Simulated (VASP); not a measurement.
# TaN in VASP: relaxation of the atoms with PBEsol

Aim: the relaxation of the atoms of TaN with PBEsol.

Everything below comes from runs of VASP 6.6.1. Logs are shortened: lines on timing, memory, paths and dates and some standing lists are left out, and cuts for length are marked.

### 1 The cell of the first run

The cell holds a slab with vacuum, 12 atoms: a = 2.896 Å, b = 5.179 Å, c = 25.014 Å, α = 90.00°, β = 90.00°, γ = 90.00°.

### 2 Relaxation of the atoms, PBEsol

The input, INCAR:

```
ALGO = Normal
DIPOL = 0.5 0.5 0.500
EDIFF = 1E-6
EDIFFG = -0.03
ENCUT = 520
GGA = PS
IBRION = 2
IDIPOL = 3
ISIF = 2
ISMEAR = 0
KPAR = 4
LASPH = T
LCHARG = F
LDIPOL = T
LREAL = F
LWAVE = F
NELM = 80
NSW = 90
PREC = Accurate
SIGMA = 0.1
```

The input, KPOINTS:

```
k-points
0
Gamma
  10 6 1
```

The input, POSCAR:

```
TaN
1.0
    2.8959972776      0.0000000000      0.0000000000
    0.0000000000      5.1789208688      0.0000000000
    0.0000000000      0.0000000000     25.0136749785
N Ta
6 6
Selective dynamics
Direct
    0.0000000000      0.3033145299      0.3398141220  F F F
    0.0000000000      0.8933709402      0.4103474991  F F F
    0.0000000000      0.3033145299      0.4808808763  F F F
    0.0000000000      0.8033145299      0.5191191237  T T T
    0.0000000000      0.3933709402      0.5896525009  T T T
    0.0000000000      0.8033145299      0.6601858780  T T T
    0.5000000000      0.0000000000      0.3505791652  F F F
    0.0000000000      0.5000000000      0.4103474991  F F F
    0.5000000000      0.0000000000      0.4701158330  F F F
    0.5000000000      0.5000000000      0.5298841670  T T T
    0.0000000000      0.0000000000      0.5896525009  T T T
    0.5000000000      0.5000000000      0.6494208348  T T T
```

Potentials or basis: VASP PAW PBE potentials, release 64 (N, Ta_pv).

Started as:

```
$ cat potpaw_PBE.64/N/POTCAR potpaw_PBE.64/Ta_pv/POTCAR > POTCAR
$ mpirun -np 4 vasp_std > vasp.out
```

OUTCAR:

```text
EDIFF = 1E-6
   EDIFFG = -0.03
   ENCUT = 520
   GGA = PS
   IBRION = 2
   ISIF = 2
   ISMEAR = 0
   LASPH = T
   LREAL = F
   NELM = 80
   NSW = 90
   PREC = Accurate

 ion  position               nearest neighbor table
   1  0.000  0.303  0.340-   8 2.04   7 2.15   7 2.15
   2  0.000  0.893  0.410-   8 2.04   7 2.15   7 2.15   9 2.15   9 2.15
   3  0.000  0.303  0.481-   8 2.04  10 2.15  10 2.15   9 2.15   9 2.15
   4  0.000  0.803  0.519-  11 2.04   9 2.15   9 2.15  10 2.15  10 2.15
   5  0.000  0.393  0.590-  11 2.04  12 2.15  12 2.15  10 2.15  10 2.15
   6  0.000  0.803  0.660-  11 2.04  12 2.15  12 2.15
   7  0.500  0.000  0.351-   2 2.15   2 2.15   1 2.15   1 2.15   9 2.99   8 3.32   8 3.32   8 3.32
                             8 3.32
   8  0.000  0.500  0.410-   1 2.04   2 2.04   3 2.04   7 3.32   7 3.32   7 3.32   7 3.32   9 3.32
                             9 3.32   9 3.32   9 3.32  10 3.32  10 3.32
   9  0.500  0.000  0.470-   2 2.15   2 2.15   4 2.15   4 2.15   3 2.15   3 2.15   7 2.99  10 2.99
                            10 2.99   8 3.32   8 3.32   8 3.32   8 3.32  11 3.32  11 3.32
  10  0.500  0.500  0.530-   5 2.15   5 2.15   3 2.15   3 2.15   4 2.15   4 2.15  12 2.99   9 2.99
                             9 2.99  11 3.32  11 3.32  11 3.32  11 3.32   8 3.32   8 3.32
  11  0.000  0.000  0.590-   6 2.04   5 2.04   4 2.04  12 3.32  12 3.32  12 3.32  12 3.32  10 3.32
                            10 3.32  10 3.32  10 3.32   9 3.32   9 3.32
  12  0.500  0.500  0.649-   5 2.15   5 2.15   6 2.15   6 2.15  10 2.99  11 3.32  11 3.32  11 3.32
                            11 3.32

  LATTYP: Found a simple orthorhombic cell.
 ALAT       =     2.8959972776
 B/A-ratio  =     1.7883030861
 C/A-ratio  =     8.6373268276

  Lattice vectors:

 A1 = (   2.8959972776,   0.0000000000,   0.0000000000)
 A2 = (   0.0000000000,   5.1789208688,   0.0000000000)
 A3 = (   0.0000000000,   0.0000000000,  25.0136749785)

Analysis of symmetry for initial positions (statically):
=====================================================================
 Subroutine PRICEL returns:
 Original cell was already a primitive cell.

 Routine SETGRP: Setting up the symmetry group for a
 simple orthorhombic supercell.

 Subroutine GETGRP returns: Found  4 space group operations
 (whereof  2 operations were pure point group operations)
 out of a pool of  8 trial point group operations.

The static configuration has the point symmetry C_1h.
 The point group associated with its full space group is C_2v.

Analysis of symmetry for dynamics (positions and initial velocities):
=====================================================================
 Subroutine PRICEL returns:
 Original cell was already a primitive cell.

 Routine SETGRP: Setting up the symmetry group for a
 simple orthorhombic supercell.

 Subroutine GETGRP returns: Found  4 space group operations
 (whereof  2 operations were pure point group operations)
 out of a pool of  8 trial point group operations.

The dynamic configuration has the point symmetry C_1h.
 The point group associated with its full space group is C_2v.

Analysis of constrained symmetry for selective dynamics:
=====================================================================
 Subroutine PRICEL returns:
 Original cell was already a primitive cell.

 Routine SETGRP: Setting up the symmetry group for a
 simple orthorhombic supercell.

 Subroutine GETGRP returns: Found  2 space group operations
 (whereof  2 operations were pure point group operations)
 out of a pool of  8 trial point group operations.

The constrained configuration has the point symmetry C_1h.

 Subroutine INISYM returns: Found  2 space group operations
 (whereof  2 operations are pure point group operations),
 and found     1 'primitive' translations

----------------------------------------------------------------------------------------

                                     Primitive cell

  volume of cell :     375.1586

[... 97 lines left out ...]
 SYSTEM =  unknown system
   PREC   = accura    normal or accurate (medium, high low for compatibility)
   ISTART =      0    job   : 0-new  1-cont  2-samecut
   ICHARG =      2    charge: 1-file 2-atom 10-const
   ISPIN  =      1    spin polarized calculation?
   LNONCOLLINEAR =      F non collinear calculations
   LSORBIT =      F    spin-orbit coupling
   LASPH  =      T    aspherical Exc in radial PAW
   ENCUT  =  520.0 eV  38.22 Ry    6.18 a.u.   5.38  9.63 46.51*2*pi/ulx,y,z
   NELM   =     80;   NELMIN=  2; NELMDL= -5     # of ELM steps
   EDIFF  = 0.1E-05   stopping-criterion for ELM
   LREAL  =      F    real-space projection
   EDIFFG = -.3E-01   stopping-criterion for IOM
   NSW    =     90    number of steps for IOM
   IBRION =      2    ionic relax: 0-MD 1-quasi-New 2-CG
   NFREE  =      1    steps in history (QN), initial steepest desc. (CG)
   ISIF   =      2    stress and relaxation
   ISYM   =      2    0-nonsym 1-usesym 2-fastsym
   POTIM  = 0.5000    time-step for ionic-motion
   TEBEG  =    0.0;   TEEND  =   0.0 temperature during run
   PSTRESS=    0.0 pullay stress
   NELECT =      96.0000    total number of electrons
   NUPDOWN=      -1.0000    fix difference up-down
   EMIN   =  10.00;   EMAX   =-10.00  energy-range for DOS
   EFERMI =   0.00;   METHOD = LEGACY
   ISMEAR =     0;   SIGMA  =   0.10  broadening in eV -4-tet -1-fermi 0-gaus
   EFERMI_NEDOS =   21; number of points for ismear=-14 and -15
   IALGO  =     38    algorithm
   IMIX   =      4    mixing-type and parameters
     AMIX     =   0.40;   BMIX     =  1.00
     AMIX_MAG =   1.60;   BMIX_MAG =  1.00
  volume/ion in A,a.u.               =      31.26       210.97
  Fermi-wavevector in a.u.,A,eV,Ry     =   1.039346  1.964080 14.697567  1.080241
  Thomas-Fermi vector in A             =   2.173872
   LORBIT       =      0    0 simple, 1 ext, 2 COOP (PROOUT), +10 PAW based schemes
   GGA     = PS    functional components
   LHFCALC =     F    Hartree Fock is set to
   AEXX    =    0.0000 exact exchange contribution
   IVDW    =     0    specifies the selected vdW correction
   LEPSILON=     F    determine dielectric tensor
   LRPA    =     F    only Hartree local field effects (RPA)
 conjugate gradient relaxation of ions
 non-spin polarized calculation
 Gauss-broadening in eV      SIGMA  =   0.10
  energy-cutoff  :      520.00
  volume of cell :      375.16
 maximum number of plane-waves:     10155
 NGX is ok and might be reduce to    24

--------------------------------------- Ionic step        1  -------------------------------------------

 number of electron      96.0000007 magnetization

 Free energy of the ion-electron system (eV)
  ---------------------------------------------------
  ext. energy  EPLUGINS =         0.00000000
  ---------------------------------------------------
  free energy    TOTEN  =      -134.97639273 eV

  energy without entropy =     -134.93052607  energy(sigma->0) =     -134.95345940

------------------------ aborting loop because EDIFF is reached ----------------------------------------

  FORCE on cell =-STRESS in cart. coord.  units (eV):
  Direction    XX          YY          ZZ          XY          YZ          ZX
  --------------------------------------------------------------------------------------
  -------------------------------------------------------------------------------------
  Total       -5.3135086    -12.9986519     -6.9690472      0.0000000      0.0000070      0.0000000
  in kB      -22.6922231    -55.5129067    -29.7624763      0.0000000      0.0000300      0.0000000
  external PRESSURE =     -35.9892020 kB  Pullay stress =       0.0000000 kB
[... 119 lines left out ...]
  FREE ENERGIE OF THE ION-ELECTRON SYSTEM (eV)
  ---------------------------------------------------
  free  energy   TOTEN  =      -135.5248676775 eV

  energy  without entropy=     -135.4852856315  energy(sigma->0) =     -135.50507665

 dipolmoment           0.000000      0.000000      0.005104 electrons x Angstroem

[... ionic steps 4 to 22 ...]

--------------------------------------- Ionic step       23  -------------------------------------------

 number of electron      96.0000003 magnetization

------------------------ aborting loop because EDIFF is reached ----------------------------------------

 vacuum level on the upper side and lower side of the slab       (xc-potential included)        -0.031         0.005

  FORCE on cell =-STRESS in cart. coord.  units (eV):
  Direction    XX          YY          ZZ          XY          YZ          ZX
  --------------------------------------------------------------------------------------
  -------------------------------------------------------------------------------------
  Total        1.5328701     -6.8494239     -4.0531840      0.0000000     -1.8377269      0.0000000
  in kB        6.5463771    -29.2516051    -17.3097969      0.0000000     -7.8483188      0.0000000
  external PRESSURE =     -13.3383416 kB  Pullay stress =       0.0000000 kB
[... 79 lines left out ...]
--------------------------------------- Ionic step       25  -------------------------------------------

 number of electron      96.0000003 magnetization

 dipolmoment           0.000000      0.000000     -0.002423 electrons x Angstroem

 Free energy of the ion-electron system (eV)
  ---------------------------------------------------
  ext. energy  EPLUGINS =         0.00000000
  ---------------------------------------------------
  free energy    TOTEN  =      -135.66196973 eV

  energy without entropy =     -135.63040810  energy(sigma->0) =     -135.64618892

 E-fermi :  -0.2417     XC(G=0):  -5.5940

 val. band max:       -0.2535128406   @ k =   0.2000   0.1667   0.0000
 cond. band min:      -0.2354238175   @ k =   0.3000   0.0000   0.0000
 fundamental gap:      0.0180890232
 Fermi energy:        -0.2416928565

 k-point     1 :       0.0000    0.0000    0.0000
  band No.  band energies     occupation
      1     -35.9356      2.00000
      2     -35.8294      2.00000
      3     -35.7522      2.00000
      4     -35.5035      2.00000
      5     -35.4195      2.00000
      6     -35.3919      2.00000
[... 1429 lines left out ...]
     56       2.7798      0.00000
     57       3.3855      0.00000

------------------------ aborting loop because EDIFF is reached ----------------------------------------

 vacuum level on the upper side and lower side of the slab       (xc-potential included)        -0.138        -0.107

  FORCE on cell =-STRESS in cart. coord.  units (eV):
  Direction    XX          YY          ZZ          XY          YZ          ZX
  --------------------------------------------------------------------------------------
  -------------------------------------------------------------------------------------
  Total        1.4677019     -6.8776316     -4.1398288      0.0000000     -1.8111456      0.0000000
  in kB        6.2680655    -29.3720705    -17.6798282      0.0000000     -7.7347989      0.0000000
  external PRESSURE =     -13.5946111 kB  Pullay stress =       0.0000000 kB
[... 27 lines left out ...]
  FREE ENERGIE OF THE ION-ELECTRON SYSTEM (eV)
  ---------------------------------------------------
  free  energy   TOTEN  =      -135.6619697311 eV

  energy  without entropy=     -135.6304081009  energy(sigma->0) =     -135.64618892

 reached required accuracy - stopping structural energy minimisation

 vacuum level on the upper side and lower side of the slab         4.296         4.327
```

It took 27 min on 4 MPI ranks of Intel Xeon 6975P-C (Granite Rapids), shared host; peak memory 0.72 GiB.

What came out:

```yaml
Free_energy: -135.6620 eV
Energy_gained_by_relaxing: 57.1 meV/atom
Ionic_steps: 25
Band_gap_on_the_k_mesh: zero (bands 48 and 49 overlap by 1.24 eV)
```

The path:
| step | energy change (eV) | largest force on free atoms (eV/Å) | pressure (GPa) |
| --- | --- | --- | --- |
| 1 | 0.0000 | 3.7844 | -3.60 |
| 2 | -0.5210 | 1.5547 | -1.56 |
| 3 | -0.5485 | 1.2194 | -2.04 |
| 4 | -0.6304 | 0.5518 | -1.41 |
| 5 | -0.6304 | 0.5627 | -1.40 |
| 6 | -0.6572 | 0.3328 | -1.36 |
| 7 | -0.6618 | 0.3322 | -1.34 |
| 8 | -0.6750 | 0.2529 | -1.29 |
| 9 | -0.6751 | 0.2465 | -1.28 |
| 10 | -0.6815 | 0.1254 | -1.25 |
| 11 | -0.6816 | 0.1833 | -1.24 |
| 12 | -0.6829 | 0.1230 | -1.19 |
| 13 | -0.6831 | 0.0851 | -1.20 |
| 14 | -0.6838 | 0.0488 | -1.23 |
| 15 | -0.6841 | 0.0696 | -1.25 |
| 16 | -0.6844 | 0.0531 | -1.25 |
| 17 | -0.6844 | 0.0498 | -1.26 |
| 18 | -0.6847 | 0.0480 | -1.27 |
| 19 | -0.6848 | 0.0904 | -1.30 |
| 20 | -0.6850 | 0.0711 | -1.30 |
| 21 | -0.6853 | 0.0628 | -1.32 |
| 22 | -0.6850 | 0.1102 | -1.36 |
| 23 | -0.6854 | 0.0757 | -1.33 |
| 24 | -0.6855 | 0.0332 | -1.35 |
| 25 | -0.6856 | 0.0248 | -1.36 |

Final structure:
```
N Ta
1.0
     2.89600    0.00000    0.00000
     0.00000    5.17892    0.00000
     0.00000    0.00000   25.01367
N Ta
6 6
Direct
  0.00000 0.30331 0.33981
  0.00000 0.89337 0.41035
  0.00000 0.30331 0.48088
  0.00000 0.81242 0.52160
  0.00000 0.38554 0.58743
  0.00000 0.76716 0.66275
  0.50000 0.00000 0.35058
  0.00000 0.50000 0.41035
  0.50000 0.00000 0.47012
  0.50000 0.50112 0.52891
  0.00000 0.99594 0.59454
  0.50000 0.53175 0.64349
```

Caveat: the PAW data sets were made with another functional, which shifts forces and pressure a little; spin-orbit coupling is left out, which moves the levels of the heavy elements.
